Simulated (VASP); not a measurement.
Input of a VASP 6.6.1 run:

The input POSCAR:

```
La
1.0
    3.8270231858      0.0000000000      0.0000000000
   -1.9135115929      3.3142992998      0.0000000000
    0.0000000000      0.0000000000      6.2007442700
La
2
Direct
    0.3333333333      0.6666666667      0.7500000000
    0.6666666667      0.3333333333      0.2500000000
```

Contents of INCAR.step1:

```
PREC = Accurate
ENCUT = 600
EDIFF = 1E-5
ISMEAR = 0
SIGMA = 0.05
LREAL = F
LASPH = T
NELM = 80
ALGO = Normal
LWAVE = T
LCHARG = F
GGA = PE
NBANDS = 18
KPAR = 4
```

Contents of INCAR.step2:

```
PREC = Accurate
ENCUT = 600
EDIFF = 1E-6
ISMEAR = 0
SIGMA = 0.05
LREAL = F
LASPH = T
NELM = 80
ALGO = Normal
ISIF = 4
LWAVE = F
LCHARG = F
GGA = PE
LHFCALC = T
HFSCREEN = 0.2079
PRECFOCK = Normal
IBRION = 2
NSW = 60
EDIFFG = -0.04
ISTART = 1
KPAR = 4
```

The input KPOINTS:

```
Automatic mesh
0
Gamma
  6 6 4
```

Potentials or basis: VASP PAW PBE potentials, release 64 (La).

Launch:

```bash
$ cat potpaw_PBE.64/La/POTCAR > POTCAR
$ cp INCAR.step1 INCAR
$ mpirun -np 4 vasp_std > vasp.out
$ cp INCAR.step2 INCAR
$ mpirun -np 4 vasp_std > vasp.out
```

Problem. Predict the band gap on the k mesh.

Solution. Zero (bands 11 and 12 overlap by 2.02 eV).

Final structure:
```yaml
crystal:
  lattice:
    - [3.84557, 0.00000, 0.00000]
    - [-1.92278, 3.33036, 0.00000]
    - [0.00000, 0.00000, 6.14108]
  atoms:
    - { symbol: La, position: [0.33333, 0.66667, 0.75000] }
    - { symbol: La, position: [0.66667, 0.33333, 0.25000] }
```

Caveat: spin-orbit coupling is left out, which moves the levels of the heavy elements.

Timing: the HSE06 cell relaxation behind this (2 atoms in its input) needed 50 min of wall time on 4 MPI ranks of Intel Xeon 6975P-C (Granite Rapids). The host was shared, so the time is rough.
